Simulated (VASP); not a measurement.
# As (P6/mmm) in VASP: notebook

Runs on As. Level: r2SCAN. Tasks: single point, relaxation of cell and atoms.

Everything below comes from runs of VASP 6.6.1. Logs are shortened: lines on timing, memory, paths and dates and some standing lists are left out, and cuts for length are marked.

## 1. The cell of the first run

It takes space group P6/mmm (No. 191, hexagonal). Conventional cell: a = 2.917 Å, b = 2.917 Å, c = 2.726 Å, α = 90.00°, β = 90.00°, γ = 120.00°. As (site symmetry 6/mmm) has 8 As at 2.73 to 2.92 Å within 3.6 Å.

This isn't the form of As at room conditions, which is rhombohedral.

## 2. Single point, r2SCAN

Contents of POSCAR:

```
As
1.0
    2.9171371181      0.0000000000      0.0000000000
   -1.4585685590      2.5263148506      0.0000000000
    0.0000000000      0.0000000000      2.7256999947
As
1
Direct
    0.0000000000      0.0000000000      0.0000000000
```

Contents of INCAR.step1:

```
  ALGO = Normal
  EDIFF = 1E-4
  ENCUT = 520
  GGA = PE
  ISMEAR = 0
  LASPH = T
  LCHARG = F
  LREAL = F
  LWAVE = T
  NBANDS = 8
  NELM = 100
  PREC = Accurate
  SIGMA = 0.1
```

Contents of INCAR.step2:

```
  ALGO = Normal
  EDIFF = 1E-7
  ENCUT = 520
  ISIF = 2
  ISMEAR = 0
  ISTART = 1
  LASPH = T
  LCHARG = F
  LMIXTAU = T
  LREAL = F
  LWAVE = F
  METAGGA = R2SCAN
  NBANDS = 8
  NELM = 100
  PREC = Accurate
  SIGMA = 0.1
```

Contents of KPOINTS:

```
k-points
0
Gamma
  9 9 6
```

Potentials or basis: VASP PAW PBE potentials, release 64 (As).

Run with:

```console
$ cat potpaw_PBE.64/As/POTCAR > POTCAR
$ cp INCAR.step1 INCAR
$ mpirun -np 1 vasp_std > vasp.out
$ cp INCAR.step2 INCAR
$ mpirun -np 1 vasp_std > vasp.out
```

OUTCAR:

```text
EDIFF = 1E-7
   ENCUT = 520
   ISIF = 2
   ISMEAR = 0
   ISTART = 1
   LASPH = T
   LREAL = F
   METAGGA = R2SCAN
   NELM = 100
   PREC = Accurate

 ion  position               nearest neighbor table
   1  0.000  0.000  0.000-

  LATTYP: Found a hexagonal cell.
 ALAT       =     2.9171371181
 C/A-ratio  =     0.9343750000

  Lattice vectors:

 A1 = (   2.9171371181,   0.0000000000,   0.0000000000)
 A2 = (  -1.4585685590,   2.5263148506,   0.0000000000)
 A3 = (   0.0000000000,   0.0000000000,   2.7256999947)

Analysis of symmetry for initial positions (statically):
=====================================================================
 Subroutine PRICEL returns:
 Original cell was already a primitive cell.

 Routine SETGRP: Setting up the symmetry group for a
 hexagonal supercell.

 Subroutine GETGRP returns: Found 24 space group operations
 (whereof 24 operations were pure point group operations)
 out of a pool of 24 trial point group operations.

The static configuration has the point symmetry D_6h.

Analysis of symmetry for dynamics (positions and initial velocities):
=====================================================================
 Subroutine PRICEL returns:
 Original cell was already a primitive cell.

 Routine SETGRP: Setting up the symmetry group for a
 hexagonal supercell.

 Subroutine GETGRP returns: Found 24 space group operations
 (whereof 24 operations were pure point group operations)
 out of a pool of 24 trial point group operations.

The dynamic configuration has the point symmetry D_6h.

 Subroutine INISYM returns: Found 24 space group operations
 (whereof 24 operations are pure point group operations),
 and found     1 'primitive' translations

----------------------------------------------------------------------------------------

                                     Primitive cell

  volume of cell :      20.0873

  direct lattice vectors                    reciprocal lattice vectors
     2.917137118  0.000000000  0.000000000     0.342801850  0.197916740  0.000000000
    -1.458568559  2.526314851  0.000000000     0.000000000  0.395833480  0.000000000
     0.000000000  0.000000000  2.725699995     0.000000000  0.000000000  0.366878234

  length of vectors
     2.917137118  2.917137118  2.725699995     0.395833480  0.395833480  0.366878234

  position of ions in fractional coordinates (direct lattice)
     0.000000000  0.000000000  0.000000000

  ion indices of the primitive-cell ions
   primitive index   ion index
                 1           1

----------------------------------------------------------------------------------------

 KPOINTS: k-points

Automatic generation of k-mesh.
 Grid dimensions read from file:
 generate k-points for:    9    9    6

 Generating k-lattice:

  Cartesian coordinates                     Fractional coordinates (reciprocal lattice)
     0.038089094  0.021990749  0.000000000     0.111111111 -0.000000000  0.000000000
     0.000000000  0.043981498  0.000000000     0.000000000  0.111111111  0.000000000
     0.000000000  0.000000000  0.061146372     0.000000000  0.000000000  0.166666667

  Length of vectors
     0.043981498  0.043981498  0.061146372

  Shift w.r.t. Gamma in fractional coordinates (k-lattice)
     0.000000000  0.000000000  0.000000000

 Subroutine IBZKPT returns following result:
 ===========================================

 Found     48 irreducible k-points:

 Following reciprocal coordinates:
            Coordinates               Weight
  0.000000  0.000000  0.000000      1.000000
  0.111111  0.000000  0.000000      6.000000
  0.222222 -0.000000  0.000000      6.000000
  0.333333  0.000000  0.000000      6.000000
  0.444444 -0.000000  0.000000      6.000000
  0.111111  0.111111  0.000000      6.000000
[... 16 lines left out ...]
  0.333333  0.222222  0.166667     24.000000
  0.333333  0.333333  0.166667      4.000000
 [... further k-points ...]
   k-points           NKPTS =     48   k-points in BZ     NKDIM =     48   number of bands    NBANDS=      8
   number of dos      NEDOS =    301   number of ions     NIONS =      1
   total plane-waves  NPLWV =  11520
   dimension x,y,z NGX =    24 NGY =   24 NGZ =   20
   dimension x,y,z NGXF=    48 NGYF=   48 NGZF=   40
   ions per type =               1
   NGX,Y,Z   is equivalent  to a cutoff of  13.68, 13.68, 12.20 a.u.
   NGXF,Y,Z  is equivalent  to a cutoff of  27.35, 27.35, 24.40 a.u.
 SYSTEM =  unknown system
   PREC   = accura    normal or accurate (medium, high low for compatibility)
   ISTART =      1    job   : 0-new  1-cont  2-samecut
   ICHARG =      0    charge: 1-file 2-atom 10-const
   ISPIN  =      1    spin polarized calculation?
   LNONCOLLINEAR =      F non collinear calculations
   LSORBIT =      F    spin-orbit coupling
   LASPH  =      T    aspherical Exc in radial PAW
   ENCUT  =  520.0 eV  38.22 Ry    6.18 a.u.   5.42  5.42  5.07*2*pi/ulx,y,z
   NELM   =    100;   NELMIN=  2; NELMDL=  0     # of ELM steps
   EDIFF  = 0.1E-06   stopping-criterion for ELM
   LREAL  =      F    real-space projection
   EDIFFG = 0.1E-05   stopping-criterion for IOM
   NSW    =      0    number of steps for IOM
   IBRION =     -1    ionic relax: 0-MD 1-quasi-New 2-CG
   NFREE  =      0    steps in history (QN), initial steepest desc. (CG)
   ISIF   =      2    stress and relaxation
   ISYM   =      2    0-nonsym 1-usesym 2-fastsym
   POTIM  = 0.5000    time-step for ionic-motion
   TEBEG  =    0.0;   TEEND  =   0.0 temperature during run
   PSTRESS=    0.0 pullay stress
   NELECT =       5.0000    total number of electrons
   NUPDOWN=      -1.0000    fix difference up-down
   EMIN   =  10.00;   EMAX   =-10.00  energy-range for DOS
   EFERMI =   0.00;   METHOD = LEGACY
   ISMEAR =     0;   SIGMA  =   0.10  broadening in eV -4-tet -1-fermi 0-gaus
   EFERMI_NEDOS =   21; number of points for ismear=-14 and -15
   IALGO  =     38    algorithm
   IMIX   =      4    mixing-type and parameters
     AMIX     =   0.40;   BMIX     =  1.00
     AMIX_MAG =   1.60;   BMIX_MAG =  1.00
  volume/ion in A,a.u.               =      20.09       135.56
  Fermi-wavevector in a.u.,A,eV,Ry     =   1.029811  1.946060 14.429114  1.060510
  Thomas-Fermi vector in A             =   2.163877
   LORBIT       =      0    0 simple, 1 ext, 2 COOP (PROOUT), +10 PAW based schemes
   METAGGA = R2SCAN    functional components
   LHFCALC =     F    Hartree Fock is set to
   AEXX    =    0.0000 exact exchange contribution
   IVDW    =     0    specifies the selected vdW correction
   LEPSILON=     F    determine dielectric tensor
   LRPA    =     F    only Hartree local field effects (RPA)
 non-spin polarized calculation
 Gauss-broadening in eV      SIGMA  =   0.10
  energy-cutoff  :      520.00
  volume of cell :       20.09
 maximum number of plane-waves:       562
 NGX is ok and might be reduce to    24

 number of electron       5.0000000 magnetization

 Free energy of the ion-electron system (eV)
  ---------------------------------------------------
  ext. energy  EPLUGINS =         0.00000000
  ---------------------------------------------------
  free energy    TOTEN  =       -14.34710831 eV

  energy without entropy =      -14.34628491  energy(sigma->0) =      -14.34669661

 E-fermi :   5.7854     XC(G=0): -10.9425

 val. band max:        5.6771358581   @ k =   0.3333   0.2222   0.5000
 cond. band min:       5.7974310834   @ k =   0.0000   0.0000   0.1667
 fundamental gap:      0.1202952253
 Fermi energy:         5.7854466963

 k-point     1 :       0.0000    0.0000    0.0000
  band No.  band energies     occupation
      1      -9.7662      2.00000
      2       9.9900      0.00000
      3      10.8752      0.00000
      4      10.8752      0.00000
      5      14.6148      0.00000
      6      18.5340      0.00000
      7      18.6676      0.00000
      8      18.6676      0.00000

 k-point     2 :       0.1111    0.0000    0.0000
  band No.  band energies     occupation
      1      -9.4872      2.00000
      2       8.7408      0.00000
      3      10.2324      0.00000
      4      10.2535      0.00000
      5      15.1638      0.00000
      6      17.0018      0.00000
      7      19.8341      0.00000
      8      20.0948      0.00000

 k-point     3 :       0.2222   -0.0000    0.0000
  band No.  band energies     occupation
      1      -8.6647      2.00000
      2       5.1824      2.00000
      3       9.0848      0.00000
      4      10.9206      0.00000
      5      14.5901      0.00000
      6      16.6782      0.00000
      7      22.6331      0.00000
      8      23.0969      0.00000

 k-point     4 :       0.3333    0.0000    0.0000
  band No.  band energies     occupation
      1      -7.3730      2.00000
      2       1.8134      2.00000
      3       8.1014      0.00000
      4      11.8987      0.00000
      5      13.4502      0.00000
      6      17.9372      0.00000
      7      23.4096      0.00000
      8      24.5904      0.00000

 k-point     5 :       0.4444   -0.0000    0.0000
  band No.  band energies     occupation
      1      -5.9778      2.00000
      2      -0.6678      2.00000
      3       7.5689      0.00000
      4      12.7422      0.00000
      5      12.8550      0.00000
      6      19.5672      0.00000
      7      21.6064      0.00000
      8      22.7908      0.00000
[... 177 lines left out ...]
 k-point    22 :       0.2222    0.2222    0.1667
  band No.  band energies     occupation
      1      -6.1263      2.00000
      2       2.2201      2.00000
      3       4.8133      2.00000
      4       8.5876      0.00000
      5      17.8361      0.00000
      6      19.1950      0.00000
      7      21.2453      0.00000
      8      21.5351      0.00000

 k-point    23 :       0.3333    0.2222    0.1667
  band No.  band energies     occupation
      1      -4.8735      2.00000
      2       0.5968      2.00000
      3       3.5376      2.00000
      4       9.4722      0.00000
      5      16.7576      0.00000
      6      19.0958      0.00000
      7      20.3562      0.00000
      8      24.1466      0.00000

 k-point    24 :       0.3333    0.3333    0.1667
  band No.  band energies     occupation
      1      -4.3491      2.00000
      2       1.3981      2.00000
      3       1.3981      2.00000
      4       9.8147      0.00000
      5      17.6117      0.00000
      6      17.6117      0.00000
      7      23.7634      0.00000
      8      23.7634      0.00000

 [... further k-points ...]

------------------------ aborting loop because EDIFF is reached ----------------------------------------

  FORCE on cell =-STRESS in cart. coord.  units (eV):
  Direction    XX          YY          ZZ          XY          YZ          ZX
  --------------------------------------------------------------------------------------
  -------------------------------------------------------------------------------------
  Total        0.1547207      0.1547207     -0.4105749      0.0000000     -0.0000000      0.0000000
  in kB       12.3406091     12.3406091    -32.7476873      0.0000000     -0.0000000      0.0000000
  external PRESSURE =      -2.6888230 kB  Pullay stress =       0.0000000 kB

 VOLUME and BASIS-vectors are now :
 -----------------------------------------------------------------------------
  energy-cutoff  :      520.00
  volume of cell :       20.09
      direct lattice vectors                 reciprocal lattice vectors
     2.917137118  0.000000000  0.000000000     0.342801850  0.197916740  0.000000000
    -1.458568559  2.526314851  0.000000000     0.000000000  0.395833480  0.000000000
     0.000000000  0.000000000  2.725699995     0.000000000  0.000000000  0.366878234

 POSITION                                       TOTAL-FORCE (eV/Angst)
 -----------------------------------------------------------------------------------
      0.00000      0.00000      0.00000         0.000000      0.000000      0.000000
 -----------------------------------------------------------------------------------
    total drift:                               -0.000000     -0.000000     -0.000000

  FREE ENERGIE OF THE ION-ELECTRON SYSTEM (eV)
  ---------------------------------------------------
  free  energy   TOTEN  =       -14.3471083100 eV

  energy  without entropy=      -14.3462849124  energy(sigma->0) =      -14.34669661
```

It took 15 s on 1 thread of AMD EPYC 9R45 (Zen 5), shared host; peak memory 0.1 GiB.

Results:

```yaml
Free_energy: -14.3471 eV
Pressure: -0.3 GPa
Band_gap_on_the_k_mesh: zero (an odd number of electrons rules out a gap without spin polarisation)
```

Levels at points of the mesh, in eV from the Fermi level:
| k point | band 1 | band 2 | band 3 | band 4 | band 5 |
| --- | --- | --- | --- | --- | --- |
| (0.00, 0.00, 0.00) | -15.55 | 4.20 | 5.09 | 5.09 | 8.83 |
| (0.00, 0.00, 0.50) | -12.37 | -7.13 | 7.32 | 7.32 | 15.56 |

Caveat: the k points lie up to 0.38 Å⁻¹ apart, too coarse for converged energies and pressures of a metal; the PAW data sets were made with another functional, which shifts forces and pressure a little; an odd number of electrons without spin polarisation forces a metal; a magnetic or distorted state may lie lower.

## 3. Single point, r2SCAN

This run uses another cell than the first one, of 19.67 Å³/atom.

Contents of POSCAR:

```
As
1.0
    2.8881841357      0.0000000000      0.0000000000
   -1.4440920678      2.5012408323      0.0000000000
    0.0000000000      0.0000000000      2.7222626374
As
1
Direct
    0.0000000000      0.0000000000      0.0000000000
```

Contents of INCAR.step1:

```
SYSTEM = As
PREC = Accurate
ENCUT = 520
ISMEAR = 0
SIGMA = 0.1
LREAL = .FALSE.
LASPH = .TRUE.
NELM = 80
NBANDS = 8
GGA = PE
ALGO = Normal
EDIFF = 1E-4
LWAVE = .TRUE.
LCHARG = .FALSE.
```

Contents of INCAR.step2:

```
SYSTEM = As
PREC = Accurate
ENCUT = 520
EDIFF = 1E-6
ISMEAR = 0
SIGMA = 0.1
LREAL = .FALSE.
LASPH = .TRUE.
NELM = 80
ALGO = Normal
ISIF = 2
LWAVE = .FALSE.
LCHARG = .TRUE.
METAGGA = R2SCAN
LMIXTAU = .TRUE.
LELF = .TRUE.
LVHAR = .TRUE.
NBANDS = 8
ISTART = 1
```

Contents of KPOINTS:

```
Automatic mesh
0
G
  21 21 20
  0 0 0
```

Potentials or basis: VASP PAW PBE potentials, release 64 (As).

Run with:

```console
$ cat potpaw_PBE.64/As/POTCAR > POTCAR
$ cp INCAR.step1 INCAR
$ mpirun -np 1 vasp_std > vasp.out
$ cp INCAR.step2 INCAR
$ mpirun -np 1 vasp_std > vasp.out
```

OUTCAR:

```text
SYSTEM = As
   PREC = Accurate
   ENCUT = 520
   EDIFF = 1E-6
   ISMEAR = 0
   LREAL = .FALSE.
   LASPH = .TRUE.
   NELM = 80
   ISIF = 2
   METAGGA = R2SCAN
   ISTART = 1

 ion  position               nearest neighbor table
   1  0.000  0.000  0.000-

  LATTYP: Found a hexagonal cell.
 ALAT       =     2.8881841357
 C/A-ratio  =     0.9425516205

  Lattice vectors:

 A1 = (   2.8881841357,   0.0000000000,   0.0000000000)
 A2 = (  -1.4440920678,   2.5012408323,   0.0000000000)
[... 445 lines left out ...]

 [... further k-points ...]

------------------------ aborting loop because EDIFF is reached ----------------------------------------

  FORCE on cell =-STRESS in cart. coord.  units (eV):
  Direction    XX          YY          ZZ          XY          YZ          ZX
  --------------------------------------------------------------------------------------
  -------------------------------------------------------------------------------------
  Total       -0.0086447     -0.0086447     -0.0036403     -0.0000000      0.0000000      0.0000000
  in kB       -0.7042900     -0.7042900     -0.2965730     -0.0000000      0.0000000      0.0000000
  external PRESSURE =      -0.5683843 kB  Pullay stress =       0.0000000 kB

 VOLUME and BASIS-vectors are now :
 -----------------------------------------------------------------------------
  energy-cutoff  :      520.00
  volume of cell :       19.67
      direct lattice vectors                 reciprocal lattice vectors
     2.888184136  0.000000000  0.000000000     0.346238312  0.199900783  0.000000000
    -1.444092068  2.501240832  0.000000000     0.000000000  0.399801565  0.000000000
     0.000000000  0.000000000  2.722262637     0.000000000  0.000000000  0.367341485

 POSITION                                       TOTAL-FORCE (eV/Angst)
 -----------------------------------------------------------------------------------
      0.00000      0.00000      0.00000         0.000000      0.000000      0.000000
 -----------------------------------------------------------------------------------
    total drift:                                0.000000     -0.000000     -0.000000

  FREE ENERGIE OF THE ION-ELECTRON SYSTEM (eV)
  ---------------------------------------------------
  free  energy   TOTEN  =       -14.3262679827 eV

  energy  without entropy=      -14.3244973619  energy(sigma->0) =      -14.32538267
```

OUTCAR.step1:

```text
SYSTEM = As
   PREC = Accurate
   ENCUT = 520
   ISMEAR = 0
   LREAL = .FALSE.
   LASPH = .TRUE.
   NELM = 80
[... 482 lines left out ...]
 -----------------------------------------------------------------------------------
      0.00000      0.00000      0.00000         0.000000      0.000000      0.000000
 -----------------------------------------------------------------------------------
    total drift:                                0.000000      0.000000      0.000000

  FREE ENERGIE OF THE ION-ELECTRON SYSTEM (eV)
  ---------------------------------------------------
  free  energy   TOTEN  =        -4.3956771485 eV

  energy  without entropy=       -4.3938551511  energy(sigma->0) =       -4.39476615
```

OSZICAR.step1:

```text
N       E                     dE             d eps       ncg     rms          rms(c)
DAV:   1     0.230471072769E+01    0.23047E+01   -0.21559E+03  8480   0.475E+02
DAV:   2    -0.432653859749E+01   -0.66312E+01   -0.64418E+01 11552   0.499E+01
DAV:   3    -0.439466631086E+01   -0.68128E-01   -0.68053E-01  9712   0.543E+00
DAV:   4    -0.439472714649E+01   -0.60836E-04   -0.60836E-04 12928   0.180E-01
DAV:   5    -0.439472716141E+01   -0.14917E-07   -0.14814E-07  9672   0.174E-03    0.207E+00
DAV:   6    -0.439513731248E+01   -0.41015E-03   -0.10995E-03 10616   0.202E-01    0.122E+00
DAV:   7    -0.439566321032E+01   -0.52590E-03   -0.24268E-03  9624   0.302E-01    0.542E-02
DAV:   8    -0.439567714853E+01   -0.13938E-04   -0.65877E-05  7400   0.556E-02
   1 F= -.43956771E+01 E0= -.43947661E+01  d E =-.182200E-02
```

Wall time 2.2 min (1 thread of AMD EPYC 9R45 (Zen 5), shared host); peak memory 0.17 GiB.

Results:

* Free energy: -14.3263 eV
* Pressure: -0.1 GPa
* Band gap on the k mesh: zero (an odd number of electrons rules out a gap without spin polarisation)

Caveat: the PAW data sets were made with another functional, which shifts forces and pressure a little; an odd number of electrons without spin polarisation forces a metal; a magnetic or distorted state may lie lower.

[end of part 1 of 2]

The gap in the log of VASP goes by the Fermi energy; the results here count the filled bands.